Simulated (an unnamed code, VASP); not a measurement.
**Two plane-wave programs on SrZn26Se27**

```
Sr Zn Se
1.0
     0.00000    8.50140    8.50140
     8.50140    0.00000    8.50140
     8.50140    8.50140    0.00000
Sr Zn Se
1 26 27
Direct
  0.00000 0.00000 0.00000
  0.00000 0.00000 0.33333
  0.00000 0.00000 0.66667
  0.00000 0.33333 0.00000
  0.00000 0.33333 0.33333
  0.00000 0.33333 0.66667
  0.00000 0.66667 0.00000
  0.00000 0.66667 0.33333
  0.00000 0.66667 0.66667
  0.33333 0.00000 0.00000
  0.33333 0.00000 0.33333
  0.33333 0.00000 0.66667
  0.33333 0.33333 0.00000
  0.33333 0.33333 0.33333
  0.33333 0.33333 0.66667
  0.33333 0.66667 0.00000
  0.33333 0.66667 0.33333
  0.33333 0.66667 0.66667
  0.66667 0.00000 0.00000
  0.66667 0.00000 0.33333
  0.66667 0.00000 0.66667
  0.66667 0.33333 0.00000
  0.66667 0.33333 0.33333
  0.66667 0.33333 0.66667
  0.66667 0.66667 0.00000
  0.66667 0.66667 0.33333
  0.66667 0.66667 0.66667
  0.08333 0.08333 0.08333
  0.08333 0.08333 0.41667
  0.08333 0.08333 0.75000
  0.08333 0.41667 0.08333
  0.08333 0.41667 0.41667
  0.08333 0.41667 0.75000
  0.08333 0.75000 0.08333
  0.08333 0.75000 0.41667
  0.08333 0.75000 0.75000
  0.41667 0.08333 0.08333
  0.41667 0.08333 0.41667
  0.41667 0.08333 0.75000
  0.41667 0.41667 0.08333
  0.41667 0.41667 0.41667
  0.41667 0.41667 0.75000
  0.41667 0.75000 0.08333
  0.41667 0.75000 0.41667
  0.41667 0.75000 0.75000
  0.75000 0.08333 0.08333
  0.75000 0.08333 0.41667
  0.75000 0.08333 0.75000
  0.75000 0.41667 0.08333
  0.75000 0.41667 0.41667
  0.75000 0.41667 0.75000
  0.75000 0.75000 0.08333
  0.75000 0.75000 0.41667
  0.75000 0.75000 0.75000
```

Alike in both runs: task electric field gradients; functional PBE; k mesh 2 × 2 × 2; occupations fermi-dirac, width 0.01 eV; no spin polarisation.

```csv
,VASP,unnamed code
version,VASP 6.6.1,unnamed code
potentials or method,"VASP PAW PBE potentials, release 64 (Sr_sv, Zn, Se)","plane-wave PAW, scalar-relativistic"
plane-wave cutoff (eV),520,420
valence electrons in the cell,484,754
```

|  | VASP | unnamed code | unnamed code less VASP |
| --- | --- | --- | --- |
| gap on the k mesh at the Fermi level (eV) | 1.42 | 1.41 | -0.003 |
| pressure (GPa) | 4.6 | 4.3 | -0.36 |
| rms of the force components (eV/Å) | 0.738 | 0.727 | -0.0110 |
| size of Vzz on the site where it differs most (V/Å²) | 220.2 | 216.1 | -4.12 |

Atom by atom the forces differ by 0.011 eV/Å (rms over components). VASP's potentials hold 484 valence electrons a cell and the unnamed code's 754, so a difference there can come from the potentials and not from the codes.

How long it took:

- unnamed code: 85 s of wall time on 4 threads of an Arm Neoverse V1, started by `dft run input.yaml --threads 4 --pin off --max-ram 8192MiB --backend cpu --events-out ev --progress --plain --runs-dir out`.

Each run was timed once on a host shared with other jobs, which can slow it. A run may also have computed things that aren't shown. The unnamed code was a development build.
